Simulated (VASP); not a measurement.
A run of VASP 6.6.1 is set up as follows.

Contents of INCAR:

```
ALGO = Normal
EDIFF = 1E-6
ENCUT = 600
GGA = PE
GGA_COMPAT = F
ISIF = 2
ISMEAR = 0
LASPH = T
LCHARG = F
LREAL = F
LWAVE = F
NBANDS = 54
NELM = 120
PREC = Accurate
SIGMA = 0.1
```

Contents of KPOINTS:

```
k-points
0
Gamma
  4 4 4
```

File POSCAR:

```
SiGeO4
1.0
    3.0608154056     -3.0995389289      0.0008763932
    3.0666551865      3.1051423502      0.0006523850
    0.0013939272     -0.0001533068      5.5972440671
Si Ge O
2 2 8
Direct
    0.4999963786      0.5000051960      0.2500072245
    0.5000064376      0.4999873743      0.7500024507
    0.0000078446      0.0000061651     -0.0000052974
    0.0000055523     -0.0000112787      0.4999958837
    0.6850610965      0.3157348976     -0.0000023820
    0.6850553990      0.3157338847      0.5000015823
    0.2031677959      0.2023650671      0.2499977707
    0.2031576053      0.2023838297      0.7499848484
    0.3149313932      0.6842623634      0.0000042483
    0.3149386492      0.6842703525      0.5000033094
    0.7968409480      0.7976228720      0.2500008026
    0.7968308998      0.7976392764      0.7500095586
```

Potentials or basis: VASP PAW PBE potentials, release 64 (Si, Ge_d, O).

Run with:

```bash
$ cat potpaw_PBE.64/Si/POTCAR potpaw_PBE.64/Ge_d/POTCAR potpaw_PBE.64/O/POTCAR > POTCAR
$ mpirun -np 1 vasp_std > vasp.out
```

Task: What does it give for the band gap on the k mesh?

Result: 2.70 eV.

Task: Estimate the pressure.

Result: -0.3 GPa.

Forces on the atoms (eV/Å):
```
Si   0.000  0.000 -0.001
Si   0.000  0.001  0.000
Ge   0.000  0.000  0.000
Ge   0.000  0.001  0.000
O    0.000 -0.002  0.000
O    0.001 -0.002  0.000
O    0.010  0.001 -0.002
O    0.009  0.001  0.000
O    0.000  0.001  0.000
O    0.000  0.001  0.000
O   -0.009 -0.001  0.001
O   -0.010 -0.001  0.000
```

Cost: the PBE single point behind this (12 atoms in its input) needed 8.7 min on one MPI rank of virtual AMD Turin. The host was shared with other jobs, which can slow a run.
